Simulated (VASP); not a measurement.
# GdN in VASP: a series of runs

Runs on GdN. Level: PBE. Tasks: single point.

All numbers are computed with VASP 6.6.1; they aren't measurements. Logs are shortened: lines on timing, memory, paths and dates and some standing lists are left out, and cuts for length are marked.

**1. The cell of the first run**

Symmetry: Fm-3m, No. 225, cubic system. Conventional cell: a = 4.986 Å, b = 4.986 Å, c = 4.986 Å, α = 90.00°, β = 90.00°, γ = 90.00°. Within 3.3 Å of Gd (site symmetry m-3m) lie 6 N at 2.49 Å. Within 3.3 Å of N (site symmetry m-3m) lie 6 Gd at 2.49 Å.

**2. Single point, PBE**

INCAR

```
PREC     = Accurate       # precision mode
ENCUT    = 800            # plane-wave cutoff, eV
EDIFF    = 1E-6           # SCF threshold, eV
ISMEAR   = 0              # smearing method
SIGMA    = 0.05           # smearing width, eV
LREAL    = False          # projectors in reciprocal space
LASPH    = True           # aspherical terms in the spheres
NELM     = 300            # most SCF steps
ALGO     = All            # electronic algorithm
ISIF     = 2              # what is computed and relaxed
LWAVE    = False          # write WAVECAR
LCHARG   = False          # write CHGCAR
GGA      = PE             # functional
NBANDS   = 18             # bands
GGA_COMPAT= False        
LMAXMIX  = 6              # l up to which the mixer works
ISEARCH  = 1            
KPAR     = 4
```

KPOINTS

```
Automatic mesh
0
Gamma
  12 12 12
```

POSCAR

```
GdN
1.0
    0.0000000000      2.4927984091      2.4927984091
    2.4927984091      0.0000000000      2.4927984091
    2.4927984091      2.4927984091      0.0000000000
Gd N
1 1
Direct
    0.5000000000      0.5000000000      0.5000000000
    0.0000000000      0.0000000000      0.0000000000
```

Potentials or basis: VASP PAW PBE potentials, release 64 (Gd, N).

The run is started by

```
cat potpaw_PBE.64/Gd/POTCAR potpaw_PBE.64/N/POTCAR > POTCAR
mpirun -np 4 vasp_std > vasp.out
```

OUTCAR:

```text
PREC = Accurate
   ENCUT = 800
   EDIFF = 1E-6
   ISMEAR = 0
   LREAL = False
   LASPH = True
   NELM = 300
   ISIF = 2
   GGA = PE

 ion  position               nearest neighbor table
   1  0.500  0.500  0.500-   2 2.49   2 2.49   2 2.49   2 2.49   2 2.49   2 2.49
   2  0.000  0.000  0.000-   1 2.49   1 2.49   1 2.49   1 2.49   1 2.49   1 2.49

  LATTYP: Found a face centered cubic cell.
 ALAT       =     4.9855968182

  Lattice vectors:

 A1 = (   0.0000000000,   2.4927984091,   2.4927984091)
 A2 = (   2.4927984091,   0.0000000000,   2.4927984091)
 A3 = (   2.4927984091,   2.4927984091,   0.0000000000)

Analysis of symmetry for initial positions (statically):
=====================================================================
 Subroutine PRICEL returns:
 Original cell was already a primitive cell.

 Routine SETGRP: Setting up the symmetry group for a
 face centered cubic supercell.

 Subroutine GETGRP returns: Found 48 space group operations
 (whereof 48 operations were pure point group operations)
 out of a pool of 48 trial point group operations.

The static configuration has the point symmetry O_h .

Analysis of symmetry for dynamics (positions and initial velocities):
=====================================================================
 Subroutine PRICEL returns:
 Original cell was already a primitive cell.

 Routine SETGRP: Setting up the symmetry group for a
 face centered cubic supercell.

 Subroutine GETGRP returns: Found 48 space group operations
 (whereof 48 operations were pure point group operations)
 out of a pool of 48 trial point group operations.

The dynamic configuration has the point symmetry O_h .

 Subroutine INISYM returns: Found 48 space group operations
 (whereof 48 operations are pure point group operations),
 and found     1 'primitive' translations

----------------------------------------------------------------------------------------

                                     Primitive cell

  volume of cell :      30.9807

  direct lattice vectors                    reciprocal lattice vectors
     0.000000000  2.492798409  2.492798409    -0.200577792  0.200577792  0.200577792
     2.492798409  0.000000000  2.492798409     0.200577792 -0.200577792  0.200577792
     2.492798409  2.492798409  0.000000000     0.200577792  0.200577792 -0.200577792

  length of vectors
     3.525349318  3.525349318  3.525349318     0.347410926  0.347410926  0.347410926

  position of ions in fractional coordinates (direct lattice)
     0.500000000  0.500000000  0.500000000
     0.000000000  0.000000000  0.000000000

  ion indices of the primitive-cell ions
   primitive index   ion index
                 1           1
                 2           2

----------------------------------------------------------------------------------------

 KPOINTS: Automatic mesh

Automatic generation of k-mesh.
 Grid dimensions read from file:
 generate k-points for:   12   12   12

 Generating k-lattice:

  Cartesian coordinates                     Fractional coordinates (reciprocal lattice)
    -0.016714816  0.016714816  0.016714816     0.083333333  0.000000000  0.000000000
     0.016714816 -0.016714816  0.016714816     0.000000000  0.083333333  0.000000000
     0.016714816  0.016714816 -0.016714816     0.000000000  0.000000000  0.083333333

  Length of vectors
     0.028950911  0.028950911  0.028950911

  Shift w.r.t. Gamma in fractional coordinates (k-lattice)
     0.000000000  0.000000000  0.000000000

 Subroutine IBZKPT returns following result:
 ===========================================

 Found     72 irreducible k-points:

 Following reciprocal coordinates:
            Coordinates               Weight
  0.000000  0.000000  0.000000      1.000000
  0.083333  0.000000  0.000000      8.000000
  0.166667  0.000000  0.000000      8.000000
  0.250000  0.000000  0.000000      8.000000
  0.333333  0.000000  0.000000      8.000000
  0.416667  0.000000  0.000000      8.000000
[... 16 lines left out ...]
  0.500000  0.166667  0.000000     24.000000
 -0.416667  0.166667  0.000000     24.000000
 [... further k-points ...]
   k-points           NKPTS =     72   k-points in BZ     NKDIM =     72   number of bands    NBANDS=     18
   number of dos      NEDOS =    301   number of ions     NIONS =      2
   total plane-waves  NPLWV =  46656
   dimension x,y,z NGX =    36 NGY =   36 NGZ =   36
   dimension x,y,z NGXF=    72 NGYF=   72 NGZF=   72
   ions per type =               1   1
   NGX,Y,Z   is equivalent  to a cutoff of  16.98, 16.98, 16.98 a.u.
   NGXF,Y,Z  is equivalent  to a cutoff of  33.95, 33.95, 33.95 a.u.
 SYSTEM =  unknown system
   PREC   = accura    normal or accurate (medium, high low for compatibility)
   ISTART =      0    job   : 0-new  1-cont  2-samecut
   ICHARG =      2    charge: 1-file 2-atom 10-const
   ISPIN  =      1    spin polarized calculation?
   LNONCOLLINEAR =      F non collinear calculations
   LSORBIT =      F    spin-orbit coupling
[... 92 lines left out ...]
     17       7.6958      0.00000
     18       8.0002      0.00000

 k-point     4 :       0.2500    0.0000    0.0000
  band No.  band energies     occupation
      1     -37.8858      2.00000
      2     -16.1597      2.00000
      3     -15.4305      2.00000
      4     -15.4305      2.00000
      5      -8.5567      2.00000
      6       0.7900      2.00000
[... 10 lines left out ...]
     17       8.4614      0.00000
     18       8.5133      0.00000

 k-point     5 :       0.3333    0.0000    0.0000
  band No.  band energies     occupation
      1     -37.8585      2.00000
      2     -16.4880      2.00000
      3     -15.4550      2.00000
      4     -15.4550      2.00000
      5      -8.1240      2.00000
      6       0.1320      2.00000
[... 10 lines left out ...]
     17       9.3342      0.00000
     18      10.0372      0.00000

 k-point     6 :       0.4167    0.0000    0.0000
  band No.  band energies     occupation
      1     -37.8385      2.00000
      2     -16.7109      2.00000
      3     -15.4727      2.00000
      4     -15.4727      2.00000
      5      -7.8166      2.00000
      6      -0.3296      2.00000
[... 10 lines left out ...]
     17      10.1041      0.00000
     18      10.8998      0.00000

 k-point     7 :       0.5000    0.0000    0.0000
  band No.  band energies     occupation
      1     -37.8311      2.00000
      2     -16.7893      2.00000
      3     -15.4792      2.00000
      4     -15.4792      2.00000
      5      -7.7050      2.00000
      6      -0.4954      2.00000
[... 10 lines left out ...]
     17      10.4281      0.00000
     18      10.8145      0.00000

 k-point     8 :       0.0833    0.0833    0.0000
  band No.  band energies     occupation
      1     -37.9301      2.00000
      2     -15.4982      2.00000
      3     -15.4079      2.00000
      4     -15.4079      2.00000
      5      -9.3409      2.00000
      6       1.8189      2.00000
[... 10 lines left out ...]
     17       7.4439      0.00000
     18       7.7030      0.00000
[... 229 lines left out ...]
     17       8.3150      0.00000
     18       8.5592      0.00000

 k-point    20 :       0.2500    0.1667    0.0000
  band No.  band energies     occupation
      1     -37.8837      2.00000
      2     -15.9874      2.00000
      3     -15.5249      2.00000
      4     -15.5132      2.00000
      5      -8.7584      2.00000
      6       0.7967      2.00000
[... 10 lines left out ...]
     17       9.0207      0.00000
     18       9.3207      0.00000

 k-point    21 :       0.3333    0.1667    0.0000
  band No.  band energies     occupation
      1     -37.8590      2.00000
      2     -16.2552      2.00000
      3     -15.5562      2.00000
      4     -15.5512      2.00000
      5      -8.4996      2.00000
      6       0.5790      2.00000
[... 10 lines left out ...]
     17       9.7801      0.00000
     18      10.0340      0.00000

 k-point    22 :       0.4167    0.1667    0.0000
  band No.  band energies     occupation
      1     -37.8366      2.00000
      2     -16.4817      2.00000
      3     -15.6068      2.00000
      4     -15.5675      2.00000
      5      -8.2621      2.00000
      6       0.3846      2.00000
[... 10 lines left out ...]
     17      10.0985      0.00000
     18      11.0780      0.00000

 k-point    23 :       0.5000    0.1667    0.0000
  band No.  band energies     occupation
      1     -37.8226      2.00000
      2     -16.6157      2.00000
      3     -15.6660      2.00000
      4     -15.5559      2.00000
      5      -8.0911      2.00000
      6       0.1797      2.00000
[... 10 lines left out ...]
     17       9.9106      0.00000
     18      11.1100      0.00000

 k-point    24 :      -0.4167    0.1667    0.0000
  band No.  band energies     occupation
      1     -37.8207      2.00000
      2     -16.6342      2.00000
      3     -15.7095      2.00000
      4     -15.5245      2.00000
      5      -8.0201      2.00000
      6       0.0444      2.00000
[... 10 lines left out ...]
     17       9.0995      0.00000
     18      10.3814      0.00000

 [... further k-points ...]

------------------------ aborting loop because EDIFF is reached ----------------------------------------

  FORCE on cell =-STRESS in cart. coord.  units (eV):
  Direction    XX          YY          ZZ          XY          YZ          ZX
  --------------------------------------------------------------------------------------
  -------------------------------------------------------------------------------------
  Total       -1.6540793     -1.6540793     -1.6540793      0.0000000      0.0000000      0.0000000
  in kB      -85.5412171    -85.5412171    -85.5412171      0.0000000      0.0000000      0.0000000
  external PRESSURE =     -85.5412171 kB  Pullay stress =       0.0000000 kB

 VOLUME and BASIS-vectors are now :
 -----------------------------------------------------------------------------
  energy-cutoff  :      800.00
  volume of cell :       30.98
      direct lattice vectors                 reciprocal lattice vectors
     0.000000000  2.492798409  2.492798409    -0.200577792  0.200577792  0.200577792
     2.492798409  0.000000000  2.492798409     0.200577792 -0.200577792  0.200577792
     2.492798409  2.492798409  0.000000000     0.200577792  0.200577792 -0.200577792

 POSITION                                       TOTAL-FORCE (eV/Angst)
 -----------------------------------------------------------------------------------
      2.49280      2.49280      2.49280         0.000000      0.000000     -0.000000
      0.00000      0.00000      0.00000        -0.000000     -0.000000      0.000000
 -----------------------------------------------------------------------------------
    total drift:                                0.000000      0.000000      0.000000

  FREE ENERGIE OF THE ION-ELECTRON SYSTEM (eV)
  ---------------------------------------------------
  free  energy   TOTEN  =       -15.4024864059 eV

  energy  without entropy=      -15.3538010797  energy(sigma->0) =      -15.37814374
```

It took 1.7 min on 4 MPI ranks of Intel Xeon 6975P-C (Granite Rapids), shared host; peak memory 0.34 GiB.

Results:

| Item | Value |
| --- | --- |
| Free energy | -15.4025 eV |
| Pressure | -8.6 GPa |
| Band gap on the k mesh | zero (an odd number of electrons rules out a gap without spin polarisation) |

Levels at points of the mesh, in eV from the Fermi level:
```csv
k point,band 8,band 9,band 10,band 11,band 12,band 13,band 14,band 15
"(0.00, 0.00, 0.00)",-1.42,-0.14,0.06,0.06,0.06,1.18,1.18,1.18
"(0.50, 0.00, 0.00)",-2.49,-0.15,-0.15,-0.10,0.03,0.03,0.07,0.14
"(0.50, 0.50, 0.00)",-1.27,-0.12,-0.04,-0.03,-0.03,0.15,0.28,0.81
```

Caveat: the cell stands under tension; spin-orbit coupling is left out, which moves the levels of the heavy elements; an odd number of electrons without spin polarisation forces a metal; a magnetic or distorted state may lie lower; the run has no spin polarisation; semilocal functionals describe open f shells poorly, which spoils levels, moments and volumes. Spin polarisation is off, so any magnetic state and its effect on volume and gap are missing.

**3. Single point, PBE, collinear spin, ferromagnetic start**

This run uses another cell than the first one, of 15.96 Å³/atom.

INCAR

```
SYSTEM = GdN
PREC = Accurate
ENCUT = 520
EDIFF = 1E-6
ISMEAR = 0
SIGMA = 0.05
LREAL = .FALSE.
LASPH = .TRUE.
NELM = 150
ALGO = Normal
ISIF = 2
LWAVE = .FALSE.
LCHARG = .FALSE.
ISPIN = 2
MAGMOM = 7.55 0
LORBIT = 11
LMAXMIX = 6
GGA = PE
NBANDS = 22
```

KPOINTS

```
Automatic mesh
0
G
  12 12 12
  0 0 0
```

POSCAR

```
GdN
1.0
    0.0000000000      2.4927984072      2.5675823594
    2.4927984072      0.0000000000      2.5675823594
    2.4927984072      2.4927984072      0.0000000000
Gd N
1 1
Direct
    0.5000000000      0.5000000000      0.5000000000
    0.0000000000      0.0000000000      0.0000000000
```

Potentials or basis: VASP PAW PBE potentials, release 64 (Gd, N).

The run is started by

```
cat potpaw_PBE.64/Gd/POTCAR potpaw_PBE.64/N/POTCAR > POTCAR
mpirun -np 1 vasp_std > vasp.out
```

It took 4.6 min on 1 thread of Intel Xeon 6975P-C (Granite Rapids), shared host; peak memory 0.34 GiB.

Results (log left out):

- Free energy: -23.1951 eV
- Pressure: -3.8 GPa
- Band gap on the k mesh: zero (filled and empty bands overlap)
- Net moment: 7.00 μB per cell
- Site moments: Gd +6.80; N -0.08 μB
- Valence electrons inside the program's atomic spheres: Gd 15.20; N 3.62

Stress tensor (GPa, compression positive):
```
-2.22  0.00  0.00
 0.00 -2.22  0.00
 0.00  0.00 -7.09
```

Levels at points of the mesh, in eV from the Fermi level:
Spin up:
| k point | band 13 | band 14 | band 15 | band 16 | band 17 | band 18 |
| --- | --- | --- | --- | --- | --- | --- |
| (0.00, 0.00, 0.00) | 0.08 | 0.22 | 0.22 | 2.26 | 2.53 | 2.53 |
| (0.50, 0.00, 0.00) | -3.35 | -2.54 | -2.53 | 4.93 | 5.61 | 5.75 |
| (0.50, 0.50, 0.00) | -1.71 | -0.39 | -0.21 | -0.21 | 6.20 | 6.30 |
| (0.50, 0.00, 0.50) | -1.46 | -0.46 | -0.38 | -0.26 | 5.96 | 6.55 |
Spin down:
| k point | band 6 | band 7 | band 8 | band 9 | band 10 | band 11 |
| --- | --- | --- | --- | --- | --- | --- |
| (0.00, 0.00, 0.00) | -0.94 | -0.85 | -0.85 | 1.58 | 2.08 | 2.08 |
| (0.50, 0.00, 0.00) | -4.04 | -2.42 | -2.41 | 1.70 | 1.80 | 1.80 |
| (0.50, 0.50, 0.00) | -1.39 | -0.83 | -0.83 | 0.32 | 1.86 | 1.91 |
| (0.50, 0.00, 0.50) | -1.14 | -0.96 | -0.80 | 0.24 | 1.83 | 1.91 |

Caveat: the cell stands under tension; spin-orbit coupling is left out, which moves the levels of the heavy elements; a cell with one magnetic atom can't hold antiferromagnetic order, which such compounds often take; semilocal functionals describe open f shells poorly, which spoils levels, moments and volumes.

**4. Single point, PBE, collinear spin, ferromagnetic start**

INCAR

```
PREC = Accurate ; ENCUT = 520
EDIFF = 1E-6 ; ISMEAR = 0
SIGMA = 0.05 ; LREAL = False
LASPH = True ; NELM = 150
ALGO = Normal ; ISIF = 2
LWAVE = False ; LCHARG = False
ISPIN = 2 ; MAGMOM = 7.55 0
LORBIT = 11 ; LMAXMIX = 6
GGA = PE ; NBANDS = 22
```

KPOINTS

```
Automatic mesh
0
Gamma
  12 12 12
```

POSCAR

```
GdN
1.0
   -0.0249279841      2.4927984072      2.4927984072
    2.4678704231      0.0000000000      2.4678704231
    2.4927984072      2.4927984072     -0.0249279841
Gd N
1 1
Direct
    0.5000000000      0.5000000000      0.5000000000
    0.0000000000      0.0000000000      0.0000000000
```

The run is started by

```
cat potpaw_PBE.64/Gd/POTCAR potpaw_PBE.64/N/POTCAR > POTCAR
mpirun -np 1 vasp_std > vasp.out
```

Wall time 12 min (1 thread of Intel Xeon 6975P-C (Granite Rapids), shared host); peak memory 0.45 GiB.

It converged, with:

| Item | Value |
| --- | --- |
| Free energy | -23.2124 eV |
| Pressure | 0.0 GPa |
| Band gap on the k mesh | zero (filled and empty bands overlap) |
| Net moment | 7.00 μB per cell |
| Site moments | Gd +6.80; N -0.08 μB |
| Valence electrons inside the program's atomic spheres | Gd 15.23; N 3.63 |

Stress tensor (GPa, compression positive):
```
 0.04  0.00  2.12
 0.00 -0.01  0.00
 2.12  0.00  0.04
```

Levels at points of the mesh, in eV from the Fermi level:
Spin up:
```tsv
k point	band 12	band 13	band 14	band 15	band 16	band 17	band 18	band 19
(0.00, 0.00, 0.00)	-3.26	0.17	0.20	0.23	2.32	2.42	2.58	3.18
(0.50, 0.00, 0.00)	-3.25	-3.25	-2.64	-2.53	4.98	5.69	5.86	6.59
(0.00, 0.50, 0.00)	-3.25	-3.25	-2.73	-2.62	5.05	5.77	6.00	6.57
(0.50, 0.50, 0.00)	-3.32	-1.51	-0.52	-0.25	-0.25	6.44	6.48	7.53
(0.50, 0.00, 0.50)	-3.32	-1.51	-0.52	-0.29	-0.20	6.45	6.49	7.53
```
Spin down:
```csv
k point,band 5,band 6,band 7,band 8,band 9,band 10,band 11,band 12
"(0.00, 0.00, 0.00)",-13.10,-0.95,-0.92,-0.88,1.64,2.18,2.18,2.18
"(0.50, 0.00, 0.00)",-11.17,-4.13,-2.52,-2.41,1.77,1.88,1.88,2.11
"(0.00, 0.50, 0.00)",-11.18,-4.13,-2.60,-2.50,1.79,1.87,1.87,2.11
"(0.50, 0.50, 0.00)",-12.81,-1.17,-0.87,-0.87,0.19,1.92,1.99,2.04
"(0.50, 0.00, 0.50)",-12.82,-1.17,-0.90,-0.83,0.19,1.93,1.99,2.03
```

Caveat: spin-orbit coupling is left out, which moves the levels of the heavy elements; a cell with one magnetic atom can't hold antiferromagnetic order, which such compounds often take; semilocal functionals describe open f shells poorly, which spoils levels, moments and volumes. The state reached can hang on the start; a lower one may exist.

**5. Overview**

```tsv
spin	cell	cutoff (eV)	second try	gap on the mesh (eV)	pressure (GPa)	moment (μB)
off	a = 3.525 Å, angles 60.0°, 2 atoms	800	not_converged	none	-8.6	-
collinear, ferromagnetic start	a = 3.579, b = 3.579, c = 3.525 Å, angles 60.5, 60.5, 59.0°, 2 atoms	520	-	none	-3.8	7.00
collinear, ferromagnetic start	a = 3.525, b = 3.490 Å, angles 60.3, 60.7, 60.3°, 2 atoms	520	-	none	0.0	7.00
```

Alike in all rows: task single point; level PBE; potentials or basis VASP PAW PBE potentials, release 64 (Gd, N); k mesh 12 × 12 × 12; smearing gaussian 0.05 eV.

Caveats: spin-orbit coupling is left out, which moves the levels of the heavy elements; semilocal functionals describe open f shells poorly, which spoils levels, moments and volumes; the cell stands under tension (at least some runs); a cell with one magnetic atom can't hold antiferromagnetic order, which such compounds often take (at least some runs); an odd number of electrons without spin polarisation forces a metal (at least some runs); a magnetic or distorted state may lie lower (at least some runs).

Absolute energies hang on the potentials; compare differences alone.
